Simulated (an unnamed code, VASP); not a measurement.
**One calculation of B2Ir, two programs**

Contents of INCAR:

```
SYSTEM = B2Ir
PREC     = Accurate       ! precision mode
ENCUT    = 500            ! plane-wave cutoff, eV
EDIFF    = 1E-7           ! SCF threshold, eV
ISMEAR   = 0              ! smearing method
SIGMA    = 0.1            ! smearing width, eV
LREAL    = .FALSE.        ! projectors in reciprocal space
LASPH    = .TRUE.         ! aspherical terms in the spheres
NELM     = 120            ! most SCF steps
ALGO     = Normal         ! electronic algorithm
ISIF     = 3              ! what is computed and relaxed
LWAVE    = .FALSE.        ! write WAVECAR
LCHARG   = .FALSE.        ! write CHGCAR
GGA      = PE             ! functional
IBRION   = 2              ! ionic algorithm
NSW      = 90             ! ionic steps
EDIFFG   = -0.04          ! ionic threshold
GGA_COMPAT= .FALSE.      
NELMIN   = 4
```

File KPOINTS:

```
regular mesh
0
G
  8 8 4
  0 0 0
```

File POSCAR:

```
B2Ir
1.0
    2.3952604900      0.0000000000      0.0000000000
    0.0000000000      2.3952604900      0.0000000000
    0.0000000000      0.0000000000      4.5763394900
B Ir
2 1
Direct
    0.5000000000      0.5000000000      0.2700000100
    0.5000000000      0.5000000000      0.7299999900
    0.0000000000      0.0000000000      0.0000000000
```

Input for the unnamed code:

```yaml
crystal:
  lattice:
    - [2.39526049, 0.0, 0.0]
    - [0.0, 2.39526049, 0.0]
    - [0.0, 0.0, 4.57633949]
  atoms:
    - { symbol: B, position: [0.5, 0.5, 0.27000001] }
    - { symbol: B, position: [0.5, 0.5, 0.72999999] }
    - { symbol: Ir, position: [0.0, 0.0, 0.0] }
basis:
  ecutwfc: 420
kpoints:
  mp_grid: { grid: [8, 8, 4] }
hamiltonian:
  xc: pbe
scf:
  occupations: { method: gaussian, width: 0.1 }
  lower_state_search: "off"
output:
  forces: true
  stress: true
  eigenvalues: true
relax:
  adjacent_minimum: "off"
  f_tol: 0.04
  max_steps: 70
  cell: { stress_tol: 0.4 }
```

Change from the starting cell: species swapped into the FeSi2 type (P4/mmm, No. 123).

Alike in both runs: task relaxation of cell and atoms; functional PBE; k mesh 8 × 8 × 4; occupations gaussian, width 0.1 eV; no spin polarisation.

```csv
,VASP,unnamed code
version,VASP 6.6.1,unnamed code
potentials or method,"VASP PAW PBE potentials, release 64 (B, Ir), cutoff 500 eV","scalar-relativistic, plane waves, PAW"
valence electrons in the cell,15,23
```

|  | VASP | unnamed code | unnamed code less VASP |
| --- | --- | --- | --- |
| gap on the k mesh at the Fermi level, each at its own relaxed structure (eV) | none | none | - |
| relaxed volume (Å³/atom) | 10.20 | 10.17 | -0.031 |
| relaxed cell length with the largest relative difference (Å) | 4.213 | 4.202 | -0.0111 |

A gap of «none» marks a metal or a gap that the smearing closes. VASP's potentials hold 15 valence electrons a cell and the unnamed code's 23, so a difference there can come from the potentials and not from the codes.

Neither program's run includes spin-orbit coupling. Noted on VASP's run: the volume moved by over 15 %.

Run times:

|  | unnamed code | VASP |
| --- | --- | --- |
| wall time | 13 s | not given |
| run on | 1 thread | 1 core |
| processor | Arm Neoverse V1 | AMD EPYC 7R43 (Zen 3) |
| launch command | `dft run input.yaml --threads 1 --pin off --max-ram 2048MiB --backend cpu --events-out ev --progress --plain --runs-dir out` | `mpirun -np 1 vasp_std > vasp.out` |

Each time is that of a single run on a host shared with other jobs, which can slow it. The unnamed code's time covers its whole relaxation, of 9 steps. The unnamed code was a development build.
